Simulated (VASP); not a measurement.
Wanted: the native input for a VASP 6.6.1 run.

* Task: single point
* Functional: PBE
* Potentials or basis: VASP PAW PBE potentials, release 64 (C, O)
* Cutoff: 520 eV
* k mesh: 6 × 5 × 6
* Occupations: fermi-dirac, width 0.01 eV
* Spin: no spin polarisation
* Dipole correction: no
* Further INCAR settings: ALGO = Normal; EDIFF = 1e-06; NBANDS = 44

The structure of CO2 lies in POSCAR:

```
CO2
1.0
    4.3441000000      0.0000000000      0.0000000000
    0.0000000000      6.1110000000      0.0000000000
    0.0000000000      0.0000000000      4.2850000000
C O
4 8
Direct
    0.0000000000      0.3639708499      0.2500000000
    0.5000000000      0.1360291501      0.7500000000
    0.0000000000      0.6360291501      0.7500000000
    0.5000000000      0.8639708499      0.2500000000
    0.2320187714      0.3691000712      0.3845602486
    0.2679812286      0.1308999288      0.8845602486
    0.7320187714      0.1308999288      0.6154397514
    0.7679812286      0.3691000712      0.1154397514
    0.7679812286      0.6308999288      0.6154397514
    0.7320187714      0.8691000712      0.1154397514
    0.2679812286      0.8691000712      0.3845602486
    0.2320187714      0.6308999288      0.8845602486
```

The input as run:

INCAR

```
PREC = Accurate
ENCUT = 520
EDIFF = 1E-6
ISMEAR = -1
SIGMA = 0.01
LREAL = False
LASPH = True
NELM = 60
ALGO = Normal
ISIF = 2
LWAVE = False
LCHARG = False
GGA = PE
NBANDS = 44
```

KPOINTS

```
regular mesh
0
Gamma
  6 5 6
```

Potentials or basis: VASP PAW PBE potentials, release 64 (C, O).

Launch:

```bash
$ cat potpaw_PBE.64/C/POTCAR potpaw_PBE.64/O/POTCAR > POTCAR
$ mpirun -np 1 vasp_std > vasp.out
```

It gave:

* Pressure: 22.7 GPa
* Largest force: 0.686 eV/Å
* Band gap on the k mesh: 6.95 eV (least direct gap 7.08 eV)

Caveat: the stress differs along the axes, from 18 to 29 GPa; this functional lacks dispersion, which holds the molecules together, so the pressure and a relaxed volume are unreliable.

Run time: 6 min on 1 thread of Intel Xeon 8259CL, on a shared host, peak memory 0.31 GiB.
